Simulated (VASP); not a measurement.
Input of a VASP 6.6.1 run:

File INCAR:

```
SYSTEM = InGa3Se2
PREC = Accurate ; ENCUT = 520
EDIFF = 1E-6 ; ISMEAR = 0
SIGMA = 0.1 ; LREAL = .FALSE.
LASPH = .TRUE. ; NELM = 100
ALGO = Normal ; ISIF = 2
LWAVE = .FALSE. ; LCHARG = .FALSE.
GGA = PE ; NBANDS = 41
```

The input KPOINTS:

```
Automatic mesh
0
G
  4 4 4
  0 0 0
```

POSCAR

```
InGa3Se2
1.0
    4.8993766500      0.0000000000      0.0000000000
    0.0000000000      4.8993766500      0.0000000000
    0.0000000000      0.0000000000      5.6108197700
In Ga Se
1 3 2
Direct
    0.0000000000      0.0000000000      0.0654763100
    0.0000000000      0.0000000000      0.5078049800
    0.5000000000      0.0000000000      0.5448516400
    0.0000000000      0.5000000000      0.5448516400
    0.5000000000      0.0000000000      0.9927880400
    0.0000000000      0.5000000000      0.9927880400
```

Potentials or basis: VASP PAW PBE potentials, release 64 (In_d, Ga_d, Se).

The run is started by

```bash
$ cat potpaw_PBE.64/In_d/POTCAR potpaw_PBE.64/Ga_d/POTCAR potpaw_PBE.64/Se/POTCAR > POTCAR
$ mpirun -np 1 vasp_std > vasp.out
```

Task: What does it give for the band gap on the k mesh?

Result: Zero (bands 32 and 33 overlap by 1.43 eV).

Task: Predict the largest force.

Result: 1.039 eV/Å.

Task: What does it give for the pressure?

Result: 15.1 GPa.

Forces in eV/Å, atoms in the order of the input:
```
In   0.000  0.000 -0.537
Ga   0.000  0.000  1.039
Ga   0.000  0.000  0.284
Ga   0.000  0.000  0.284
Se   0.000  0.000 -0.535
Se   0.000  0.000 -0.535
```

Caveat: the stress differs along the axes, from 11 to 17 GPa; spin-orbit coupling is left out, which moves the levels of the heavy elements; forces of over 1 eV/Å act on the atoms, so gaps and moduli don't describe the material at rest.

Timing: the PBE single point behind this (6 atoms in its input) took 44 s of wall time on one MPI rank of Intel Xeon 6975P-C (Granite Rapids). The host was shared with other jobs, which can slow a run.
